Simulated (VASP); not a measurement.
Runs of VASP 6.6.1 on CsBr. The structure is that of space group F-43m (No. 216), or close to it. The cells are those of the table. 

```csv
level,cell,cutoff (eV),gap on the mesh (eV),pressure (GPa)
PBE,"a = 5.734 Å, angles 60.0°, 2 atoms",500,4.00,0.2
PBE,"a = 5.674 Å, angles 60.0°, 2 atoms",500,4.04,0.5
PBE,"a = 5.850 Å, angles 60.0°, 2 atoms",500,3.93,-0.2
r2SCAN,"a = 5.900 Å, angles 60.0°, 2 atoms",550,4.50,(b)
r2SCAN,"a = 5.669 Å, angles 60.0°, 2 atoms",550,(a),0.5
```

Alike in all rows: task single point; potentials or basis VASP PAW PBE potentials, release 64 (Cs_sv, Br); no spin polarisation; k mesh 4 × 4 × 4; smearing gaussian 0.01 eV.

Problem. Fill in the values left out.

Solution. (a) 4.60; (b) -0.4.

Caveats: the structure was generated, so it needn't be the stable form of CsBr; spin-orbit coupling is left out, which moves the levels of the heavy elements; the PAW data sets were made with another functional, which shifts forces and pressure a little (at least some runs).

A k mesh can miss the band edges, and the runs leave out spin-orbit coupling on Br, Cs.

Wall time of the runs with 2 atoms in the input: PBE single point (3 runs), 17 to 21 s each; r2SCAN single point (2 runs), 95 s to 2.1 min each. They ran on one MPI rank of Intel Xeon Platinum 8375C (Ice Lake). Launch command: `mpirun -np 1 vasp_std > vasp.out`. This isn't a like-for-like benchmark. The hosts were shared with other jobs.
